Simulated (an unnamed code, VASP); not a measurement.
Two plane-wave programs on ZrAgO4

```
CELL_PARAMETERS angstrom
3.70608 0.00000 0.00000
0.00000 3.70608 0.00000
0.00000 0.00000 5.24119
ATOMIC_POSITIONS crystal
Zr 0.00000 0.00000 0.00000
Ag 0.50000 0.50000 0.50000
O 0.50000 0.00000 0.25000
O 0.00000 0.50000 0.75000
O 0.50000 0.00000 0.75000
O 0.00000 0.50000 0.25000
```

Alike in both runs: task single point; functional PBE; k mesh 6 × 6 × 4; occupations gaussian, width 0.1 eV; collinear spin.

|  | VASP | unnamed code |
| --- | --- | --- |
| version | VASP 6.6.1 | unnamed code |
| potentials or method | VASP PAW PBE potentials, release 64 (Zr_sv, Ag, O) | scalar-relativistic, plane waves, PAW |
| plane-wave cutoff (eV) | 520 | 420 |
| valence electrons in the cell | 47 | 55 |

The unnamed code gave:

* gap on the k mesh at the Fermi level (eV): none
* pressure (GPa): -7.5
* traceless stress, the component that is largest in VASP (GPa): -0.49
* rms of the force components (eV/Å): 0.491
* net moment per atom (μB): 0.11
* size of the moment on the site where the two differ most (μB): 0.13

What did VASP give for the same quantities?

gap on the k mesh at the Fermi level (eV): none; pressure (GPa): -7.4; traceless stress, the component that is largest in VASP (GPa): -0.51; rms of the force components (eV/Å): 0.491; net moment per atom (μB): 0.11; size of the moment on the site where the two differ most (μB): 0.12.

Site moments also hang on the region over which each program counts them. Atom by atom the forces differ by 0.000 eV/Å (rms over components). A gap of «none» marks a metal or a gap that the smearing closes. VASP's potentials hold 47 valence electrons a cell and the unnamed code's 55, so a difference there can come from the potentials and not from the codes.

Run times:

|  | VASP | unnamed code |
| --- | --- | --- |
| wall time | not given | 14 s |
| run on | 1 core | 1 thread |
| processor | virtual AMD Turin | Intel Xeon Platinum 8488C (Sapphire Rapids) |
| launch command | `mpirun -np 1 vasp_std > vasp.out` | `dft run input.yaml --threads 1 --pin off --max-ram 2048MiB --backend cpu --events-out ev --progress --plain --runs-dir out` |

Each time is that of a single run on a shared host, so it is rough. A time includes anything else that the run computed. The unnamed code was a development build. These times show the scale of the cost.
